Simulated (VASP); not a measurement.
Input of a VASP 6.6.1 run:

File POSCAR:

```
Ir
1.0
    2.7875843874      0.0000000000      0.0000000000
   -1.3937921937      2.4141188946      0.0000000000
    0.0000000000      0.0000000000      4.5210110761
Ir
2
Direct
    0.3333333333      0.6666666667      0.2500000000
    0.6666666667      0.3333333333      0.7500000000
```

Contents of INCAR.step1:

```
SYSTEM = Ir
PREC = Accurate
ENCUT = 420
EDIFF = 1E-5
ISMEAR = -1
SIGMA = 0.05
LREAL = .FALSE.
LASPH = .TRUE.
NELM = 120
ALGO = Normal
ISIF = 2
LWAVE = .TRUE.
LCHARG = .FALSE.
GGA = PE
NBANDS = 24
GGA_COMPAT = .FALSE.
```

INCAR.step2

```
SYSTEM = Ir
PREC = Accurate
ENCUT = 420
EDIFF = 1E-6
ISMEAR = -1
SIGMA = 0.05
LREAL = .FALSE.
LASPH = .TRUE.
NELM = 120
ALGO = Normal
ISIF = 2
LWAVE = .FALSE.
LCHARG = .FALSE.
GGA = PE
LHFCALC = .TRUE.
AEXX = 0.25
PRECFOCK = Normal
ISTART = 1
NBANDS = 24
GGA_COMPAT = .FALSE.
```

The input KPOINTS:

```
Automatic mesh
0
G
  6 6 4
  0 0 0
```

Potentials or basis: VASP PAW PBE potentials, release 64 (Ir_sv_GW).

Launch:

```bash
$ cat potpaw_PBE.64/Ir_sv_GW/POTCAR > POTCAR
$ cp INCAR.step1 INCAR
$ mpirun -np 1 vasp_std > vasp.out
$ cp INCAR.step2 INCAR
$ mpirun -np 1 vasp_std > vasp.out
```

Q: Predict the pressure.

A: -27.9 GPa.

Q: Predict the band gap on the k mesh.

A: Zero (bands 17 and 18 overlap by 4.36 eV).

Stress tensor (GPa, compression positive):
```
-25.54   0.00   0.00
  0.00 -25.54   0.00
  0.00   0.00 -32.60
```

Caveat: the k points lie up to 0.43 Å⁻¹ apart, too coarse for converged energies and pressures of a metal; the PAW data sets were made with another functional, which shifts forces and pressure a little; spin-orbit coupling is left out, which moves the levels of the heavy elements.

Cost: the PBE0 single point behind this (2 atoms in its input) took 40 min of wall time on one MPI rank of Intel Xeon Platinum 8488C (Sapphire Rapids). The host was shared with other jobs.
